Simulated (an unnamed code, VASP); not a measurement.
## Two plane-wave programs on SiC

```
CELL_PARAMETERS angstrom
0.00000 6.01941 0.00000
-5.21296 -3.00970 0.00000
0.00000 0.00000 21.54000
ATOMIC_POSITIONS crystal
Si 0.33333 0.50000 0.64756
Si 0.33362 0.00231 0.65035
Si 0.83592 0.50441 0.64744
Si 0.83151 0.00251 0.64761
C 0.50292 0.33572 0.65135
C 0.49768 0.83297 0.65165
C 0.00022 0.33560 0.64778
C 0.00024 0.83824 0.65151
```

Alike in both runs: task single point; functional PBEsol; dispersion D3(BJ); k mesh 6 × 6 × 1; occupations gaussian, width 0.04 eV; no spin polarisation.

```csv
,VASP,unnamed code
version,VASP 6.6.1,unnamed code
potentials or method,"VASP PAW PBE potentials, release 64 (Si, C), cutoff 520 eV","scalar-relativistic, plane waves, PAW"
valence electrons in the cell,32,32
```

VASP gave:

```
gap on the k mesh at the Fermi level (eV) : 2.63
least direct gap on the mesh (eV)         : 2.78
rms of the force components (eV/Å)        : 0.174
```

What did the unnamed code give for the same quantities?

gap on the k mesh at the Fermi level (eV): 2.64; least direct gap on the mesh (eV): 2.79; rms of the force components (eV/Å): 0.174.

VASP's potentials were made for PBE, not for PBEsol, and the unnamed code warns of the same on its side. Atom by atom the forces differ by 0.001 eV/Å (rms over components). The unnamed code's warnings: xc potential rough in thin density.

Time and hardware:

|  | VASP | unnamed code |
| --- | --- | --- |
| wall time | not given | 15 s |
| run on | 1 core | 4 threads |
| processor | AMD EPYC 7R13 (Zen 3) | Intel Xeon Platinum 8259CL (Skylake/Cascade Lake) |
| launch command | `mpirun -np 1 vasp_std > vasp.out` | `dft run input.yaml --threads 4 --pin off --max-ram 10240MiB --backend cpu --events-out ev --progress --plain --runs-dir out` |

Each run was timed once on a host shared with other jobs, which can slow it. A time includes anything else that the run computed. The unnamed code was a development build. These times show the scale of the cost.
